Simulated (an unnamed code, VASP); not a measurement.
## La2O3 in VASP and in the unnamed code

```
CELL_PARAMETERS angstrom
3.94012 0.00586 -0.00081
-1.97474 3.40946 0.03533
0.00084 -0.06287 6.18804
ATOMIC_POSITIONS crystal
La 0.66960 0.31956 0.75387
La 0.33622 0.65297 0.24864
O 0.66958 0.31959 0.35596
O 0.33624 0.65294 0.64654
O 0.00291 0.98626 0.00125
```

Alike in both runs: functional PBE; k mesh 8 × 8 × 4; occupations gaussian, width 0.02 eV; no spin polarisation.

The unnamed code relaxed the structure, and its values are those at the end. VASP's run is a single point on that final structure, the one shown.

|  | VASP | unnamed code |
| --- | --- | --- |
| version | VASP 6.6.1 | unnamed code |
| potentials or method | VASP PAW PBE potentials, release 64 (La, O) | scalar-relativistic, plane waves, PAW |
| plane-wave cutoff (eV) | 600 | 420 |
| valence electrons in the cell | 40 | 40 |

|  | VASP | unnamed code | unnamed code less VASP |
| --- | --- | --- | --- |
| gap on the k mesh at the Fermi level (eV) | 3.85 | 3.83 | -0.019 |
| least direct gap on the mesh (eV) | 4.07 | 4.05 | -0.014 |
| pressure (GPa) | -0.4 | 0.0 | +0.41 |
| rms of the force components (eV/Å) | 0.006 | 0.000 | -0.0055 |

Neither program's run includes spin-orbit coupling.

How long it took:

|  | VASP | unnamed code |
| --- | --- | --- |
| wall time | not given | 7.2 min |
| run on | 1 core | 1 thread |
| processor | virtual AMD Turin | Intel Xeon Platinum 8259CL (Skylake/Cascade Lake) |
| launch command | `mpirun -np 1 vasp_std > vasp.out` | `dft run input.yaml --threads 1 --pin off --max-ram 3072MiB --backend cpu --events-out ev --progress --plain --runs-dir out` |

Each run was timed once on a host shared with other jobs, which can slow it. The unnamed code's time covers its whole relaxation, of 11 steps. The unnamed code was a development build. These times show the scale of the cost.
